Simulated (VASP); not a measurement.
# Ca (P6/mmm) in VASP: further runs, part 2 of 2

VASP 6.6.1.

## (6) Single point, r2SCAN (43.60 Å³/atom)

The input, POSCAR:

```
Ca
1.0
    6.3343855663      0.0000000000      0.0000000000
   -3.1671927832      5.4857388178      0.0000000000
    0.0000000000      0.0000000000      3.7644238682
Ca
3
Direct
    0.0000000000      0.0000000000      0.0000000000
    0.3333333333      0.6666666667      0.5000000000
    0.6666666667      0.3333333333      0.5000000000
```

The input, INCAR.step1:

```
PREC     = Accurate       # precision mode
ENCUT    = 550            # plane-wave cutoff, eV
ISMEAR   = -1             # smearing method
SIGMA    = 0.1            # smearing width, eV
LREAL    = False          # projectors in reciprocal space
LASPH    = True           # aspherical terms in the spheres
NELM     = 120            # most SCF steps
NBANDS   = 22             # bands
GGA      = PE             # functional
ALGO     = Normal         # electronic algorithm
EDIFF    = 1E-5           # SCF threshold, eV
LWAVE    = True           # write WAVECAR
LCHARG   = False          # write CHGCAR
GGA_COMPAT= False
```

The input, INCAR.step2:

```
PREC     = Accurate       # precision mode
ENCUT    = 550            # plane-wave cutoff, eV
EDIFF    = 1E-6           # SCF threshold, eV
ISMEAR   = -1             # smearing method
SIGMA    = 0.1            # smearing width, eV
LREAL    = False          # projectors in reciprocal space
LASPH    = True           # aspherical terms in the spheres
NELM     = 120            # most SCF steps
ALGO     = Normal         # electronic algorithm
ISIF     = 2              # what is computed and relaxed
LWAVE    = False          # write WAVECAR
LCHARG   = False          # write CHGCAR
METAGGA  = R2SCAN         # meta-GGA
LMIXTAU  = True         
NBANDS   = 22             # bands
ISTART   = 1            
GGA_COMPAT= False
```

The input, KPOINTS:

```
Automatic mesh
0
Gamma
  7 7 10
```

Potentials or basis: VASP PAW PBE potentials, release 64 (Ca_sv).

On the command line:

```bash
$ cat potpaw_PBE.64/Ca_sv/POTCAR > POTCAR
$ cp INCAR.step1 INCAR
$ mpirun -np 1 vasp_std > vasp.out
$ cp INCAR.step2 INCAR
$ mpirun -np 1 vasp_std > vasp.out
```

OUTCAR:

```text
PREC = Accurate
   ENCUT = 550
   EDIFF = 1E-6
   ISMEAR = -1
   LREAL = False
   LASPH = True
   NELM = 120
   ISIF = 2
   METAGGA = R2SCAN
   ISTART = 1

 ion  position               nearest neighbor table
   1  0.000  0.000  0.000-
   2  0.333  0.667  0.500-
   3  0.667  0.333  0.500-

  LATTYP: Found a hexagonal cell.
 ALAT       =     6.3343855663
 C/A-ratio  =     0.5942839805

  Lattice vectors:

 A1 = (   6.3343855663,   0.0000000000,   0.0000000000)
 A2 = (  -3.1671927832,   5.4857388178,   0.0000000000)
 A3 = (   0.0000000000,   0.0000000000,   3.7644238682)

Analysis of symmetry for initial positions (statically):
=====================================================================
 Subroutine PRICEL returns:
 Original cell was already a primitive cell.

 Routine SETGRP: Setting up the symmetry group for a
 hexagonal supercell.

 Subroutine GETGRP returns: Found 24 space group operations
 (whereof 24 operations were pure point group operations)
 out of a pool of 24 trial point group operations.

The static configuration has the point symmetry D_6h.

Analysis of symmetry for dynamics (positions and initial velocities):
=====================================================================
 Subroutine PRICEL returns:
 Original cell was already a primitive cell.

 Routine SETGRP: Setting up the symmetry group for a
 hexagonal supercell.

 Subroutine GETGRP returns: Found 24 space group operations
 (whereof 24 operations were pure point group operations)
 out of a pool of 24 trial point group operations.

The dynamic configuration has the point symmetry D_6h.

 Subroutine INISYM returns: Found 24 space group operations
 (whereof 24 operations are pure point group operations),
 and found     1 'primitive' translations

----------------------------------------------------------------------------------------

                                     Primitive cell
[... 103 lines left out ...]
   PSTRESS=    0.0 pullay stress
   NELECT =      30.0000    total number of electrons
   NUPDOWN=      -1.0000    fix difference up-down
   EMIN   =  10.00;   EMAX   =-10.00  energy-range for DOS
   EFERMI =   0.00;   METHOD = LEGACY
   ISMEAR =    -1;   SIGMA  =   0.10  broadening in eV -4-tet -1-fermi 0-gaus
   EFERMI_NEDOS =   21; number of points for ismear=-14 and -15
   IALGO  =     38    algorithm
   IMIX   =      4    mixing-type and parameters
     AMIX     =   0.40;   BMIX     =  1.00
     AMIX_MAG =   1.60;   BMIX_MAG =  1.00
  volume/ion in A,a.u.               =      43.60       294.25
  Fermi-wavevector in a.u.,A,eV,Ry     =   1.002080  1.893657 13.662494  1.004165
  Thomas-Fermi vector in A             =   2.134544
   LORBIT       =      0    0 simple, 1 ext, 2 COOP (PROOUT), +10 PAW based schemes
   METAGGA = R2SCAN    functional components
   LHFCALC =     F    Hartree Fock is set to
   AEXX    =    0.0000 exact exchange contribution
   IVDW    =     0    specifies the selected vdW correction
   LEPSILON=     F    determine dielectric tensor
   LRPA    =     F    only Hartree local field effects (RPA)
 non-spin polarized calculation
  energy-cutoff  :      550.00
  volume of cell :      130.81
 maximum number of plane-waves:      3856
   NGX = 25   NGY = 25   NGZ = 15

 number of electron      29.9999999 magnetization

 Free energy of the ion-electron system (eV)
  ---------------------------------------------------
  ext. energy  EPLUGINS =         0.00000000
  ---------------------------------------------------
  free energy    TOTEN  =       -21.01140124 eV

  energy without entropy =      -20.88081411  energy(sigma->0) =      -20.94610767

 E-fermi :   1.8916     XC(G=0):  -8.1093

 val. band max:        1.8881154238   @ k =   0.1429   0.1429   0.4000
 cond. band min:       1.9201811918   @ k =   0.1429   0.1429   0.4000
 fundamental gap:      0.0320657679
 Fermi energy:         1.8915699125

 k-point     1 :       0.0000    0.0000    0.0000
  band No.  band energies     occupation
      1     -42.0399      2.00000
      2     -42.0229      2.00000
      3     -41.9294      2.00000
      4     -22.1856      2.00000
      5     -22.1856      2.00000
      6     -22.1004      2.00000
[... 589 lines left out ...]
     21       3.9275      0.00000
     22       4.4793      0.00000

 [... further k-points ...]
[... 5 lines left out ...]
  --------------------------------------------------------------------------------------
  -------------------------------------------------------------------------------------
  Total        0.0201599      0.0201599      0.1126280     -0.0000000      0.0000000      0.0000000
  in kB        0.2469231      0.2469231      1.3794906     -0.0000000      0.0000000      0.0000000
  external PRESSURE =       0.6244456 kB  Pullay stress =       0.0000000 kB

 VOLUME and BASIS-vectors are now :
 -----------------------------------------------------------------------------
  energy-cutoff  :      550.00
  volume of cell :      130.81
      direct lattice vectors                 reciprocal lattice vectors
     6.334385566  0.000000000  0.000000000     0.157868508  0.091145426  0.000000000
    -3.167192783  5.485738818  0.000000000     0.000000000  0.182290851  0.000000000
     0.000000000  0.000000000  3.764423868     0.000000000  0.000000000  0.265644899

 POSITION                                       TOTAL-FORCE (eV/Angst)
 -----------------------------------------------------------------------------------
      0.00000      0.00000      0.00000         0.000000      0.000000      0.000000
     -0.00000      3.65716      1.88221        -0.000000      0.000000      0.000000
      3.16719      1.82858      1.88221         0.000000     -0.000000      0.000000
 -----------------------------------------------------------------------------------
    total drift:                               -0.000000      0.000000     -0.000000

  FREE ENERGIE OF THE ION-ELECTRON SYSTEM (eV)
  ---------------------------------------------------
  free  energy   TOTEN  =       -21.0114012414 eV

  energy  without entropy=      -20.8808141085  energy(sigma->0) =      -20.94610767
```

OUTCAR.step1:

```text
PREC = Accurate
   ENCUT = 550
   ISMEAR = -1
   LREAL = False
   LASPH = True
   NELM = 120
[... 823 lines left out ...]
      0.00000      0.00000      0.00000        -0.000000      0.000000      0.000000
     -0.00000      3.65716      1.88221        -0.000000      0.000000      0.000000
      3.16719      1.82858      1.88221         0.000000      0.000000      0.000000
 -----------------------------------------------------------------------------------
    total drift:                               -0.000000      0.000000     -0.000000

  FREE ENERGIE OF THE ION-ELECTRON SYSTEM (eV)
  ---------------------------------------------------
  free  energy   TOTEN  =        -5.7053534216 eV

  energy  without entropy=       -5.5556632855  energy(sigma->0) =       -5.63050835
```

OSZICAR.step1:

```text
N       E                     dE             d eps       ncg     rms          rms(c)
DAV:   1     0.284848753708E+03    0.28485E+03   -0.14845E+04  2112   0.128E+03
DAV:   2     0.977464976128E+01   -0.27507E+03   -0.27090E+03  2262   0.371E+02
DAV:   3    -0.452705244839E+01   -0.14302E+02   -0.13835E+02  4012   0.633E+01
DAV:   4    -0.568473660438E+01   -0.11577E+01   -0.11476E+01  3304   0.161E+01
DAV:   5    -0.572492535559E+01   -0.40189E-01   -0.40155E-01  3194   0.300E+00    0.397E+00
DAV:   6    -0.570853257382E+01    0.16393E-01   -0.65451E-02  3056   0.192E+00    0.233E+00
DAV:   7    -0.570614945141E+01    0.23831E-02   -0.46189E-02  2538   0.212E+00    0.187E-01
DAV:   8    -0.570521805652E+01    0.93139E-03   -0.42828E-03  2936   0.533E-01    0.115E-01
DAV:   9    -0.570532268152E+01   -0.10462E-03   -0.55722E-04  3760   0.116E-01    0.458E-02
DAV:  10    -0.570536734994E+01   -0.44668E-04   -0.14976E-04  2722   0.130E-01    0.803E-02
DAV:  11    -0.570535493303E+01    0.12417E-04   -0.42629E-05  2580   0.689E-02    0.821E-03
DAV:  12    -0.570535342164E+01    0.15114E-05   -0.21450E-06  1632   0.115E-02
   1 F= -.57053534E+01 E0= -.56305084E+01  d E =-.149690E+00
```

Run time: 18 min. Hardware: 1 thread of Oxide Virtual Turin-like, shared host; peak memory 0.31 GiB.

What came out:

* Free energy: -21.0114 eV
* Pressure: 0.1 GPa
* Band gap on the k mesh: zero (bands 15 and 16 overlap by 0.58 eV)

Levels at points of the mesh, in eV from the Fermi level:
```csv
k point,band 11,band 12,band 13,band 14,band 15,band 16,band 17,band 18,band 19,band 20
"(0.00, 0.00, 0.00)",-23.89,-23.88,-4.24,0.12,0.12,0.15,0.15,0.28,0.94,2.31
"(0.00, 0.00, 0.50)",-23.89,-23.89,-1.53,-1.28,0.38,0.38,0.52,0.52,2.01,2.01
```

Caveat: the PAW data sets were made with another functional, which shifts forces and pressure a little.

## (7) The runs side by side

```tsv
cell	k mesh	gap on the mesh (eV)	pressure (GPa)
a = 6.334, b = 6.334, c = 3.764 Å, angles 90.0, 90.0, 120.0°, 3 atoms	6 × 6 × 8	none	0.1
a = 6.070, b = 6.070, c = 3.607 Å, angles 90.0, 90.0, 120.0°, 3 atoms	7 × 7 × 10	none	2.8
a = 6.161, b = 6.161, c = 3.661 Å, angles 90.0, 90.0, 120.0°, 3 atoms	7 × 7 × 10	none	1.7
a = 6.249, b = 6.249, c = 3.714 Å, angles 90.0, 90.0, 120.0°, 3 atoms	7 × 7 × 10	none	0.8
a = 6.334, b = 6.334, c = 3.764 Å, angles 90.0, 90.0, 120.0°, 3 atoms	7 × 7 × 10	none	0.1
```

Alike in all rows: task single point; level r2SCAN; potentials or basis VASP PAW PBE potentials, release 64 (Ca_sv); no spin polarisation; cutoff (eV) 550; smearing fermi-dirac 0.1 eV.

Caveats: the PAW data sets were made with another functional, which shifts forces and pressure a little.

Total energies depend on the potentials used, so only differences within one code and one set of settings carry meaning.

The gap in the log of VASP goes by the Fermi energy; the results here count the filled bands.